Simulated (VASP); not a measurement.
## Cd: single point with PBE

Cd:

```
CELL_PARAMETERS angstrom
3.00071 0.00000 0.00000
-1.50036 2.59869 0.00000
0.00000 0.00000 5.92616
ATOMIC_POSITIONS crystal
Cd 0.33333 0.66667 0.25000
Cd 0.66667 0.33333 0.75000
```

```yaml
Program: VASP 6.6.1
Task: single point
Functional: PBE
Potentials_or_basis: VASP PAW PBE potentials, release 64 (Cd)
Cutoff: 520 eV
k_mesh: 12 × 12 × 6
Occupations: methfessel-paxton, width 0.03 eV
Spin: no spin polarisation
```

The pressure is 0.2 GPa and the band gap on the k mesh is zero (bands 12 and 13 overlap by 4.11 eV).

Stress tensor (GPa, compression positive):
```
0.27 0.00 0.00
0.00 0.27 0.00
0.00 0.00 0.06
```

Levels at points of the mesh, in eV from the Fermi level:
| k point | band 9 | band 10 | band 11 | band 12 | band 13 | band 14 | band 15 | band 16 |
| --- | --- | --- | --- | --- | --- | --- | --- | --- |
| (0.00, 0.00, 0.00) | -8.38 | -8.38 | -8.32 | -3.46 | -2.80 | 9.09 | 13.22 | 14.64 |
| (0.50, 0.00, 0.00) | -8.09 | -8.08 | -1.96 | -1.55 | 1.71 | 2.73 | 3.07 | 5.08 |
| (0.00, 0.00, 0.50) | -8.45 | -8.45 | -7.01 | -7.01 | 2.93 | 2.93 | 14.94 | 14.94 |
| (0.50, 0.00, 0.50) | -8.08 | -8.08 | -1.23 | -1.23 | 0.14 | 0.14 | 7.41 | 7.41 |

It took 40 s on 1 thread of Intel(R) Xeon(R) Platinum 8259CL CPU @ 2.50GHz (Skylake/Cascade Lake), on a shared host, peak memory 0.2 GiB.
